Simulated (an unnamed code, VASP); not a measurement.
## Two plane-wave programs on PbO

```
CELL_PARAMETERS angstrom
4.03438 0.00000 0.00000
0.00000 4.03438 0.00000
0.00000 0.00000 4.99322
ATOMIC_POSITIONS crystal
Pb 0.00000 0.50000 0.23775
Pb 0.50000 0.00000 0.76225
O 0.00000 0.00000 0.00000
O 0.50000 0.50000 0.00000
```

Alike in both runs: task relaxation of cell and atoms; functional PBEsol; k mesh 8 × 8 × 6; occupations gaussian, width 0.02 eV; no spin polarisation.

|  | VASP | unnamed code |
| --- | --- | --- |
| version | VASP 6.6.1 | unnamed code |
| potentials or method | VASP PAW PBE potentials, release 64 (Pb_d, O) | scalar-relativistic, plane waves, PAW |
| plane-wave cutoff (eV) | 600 | 420 |
| valence electrons in the cell | 40 | 40 |

VASP gave:

| Property | Result |
| --- | --- |
| gap on the k mesh at the Fermi level, each at its own relaxed structure (eV) | 1.20 |
| relaxed volume (Å³/atom) | 20.05 |
| relaxed length of the cell vector where the two differ most in proportion (Å) | 5.041 |

Question: Estimate the unnamed code's values.

Answer: gap on the k mesh at the Fermi level, each at its own relaxed structure (eV): 1.23; relaxed volume (Å³/atom): 20.20; relaxed length of the cell vector where the two differ most in proportion (Å): 5.081.

VASP's potentials were made for PBE, not for PBEsol.

Spin-orbit coupling is off throughout.

Run times:

- unnamed code: 31 s of wall time on 2 threads of an Arm Neoverse V1, started by `dft run input.yaml --threads 2 --pin off --max-ram 5120MiB --backend cpu --events-out ev --progress --plain --runs-dir out`.

Each time is that of a single run on a host shared with other jobs, which can slow it. The unnamed code's time covers its whole relaxation, of 8 steps. The unnamed code was a development build. These times show the scale of the cost.
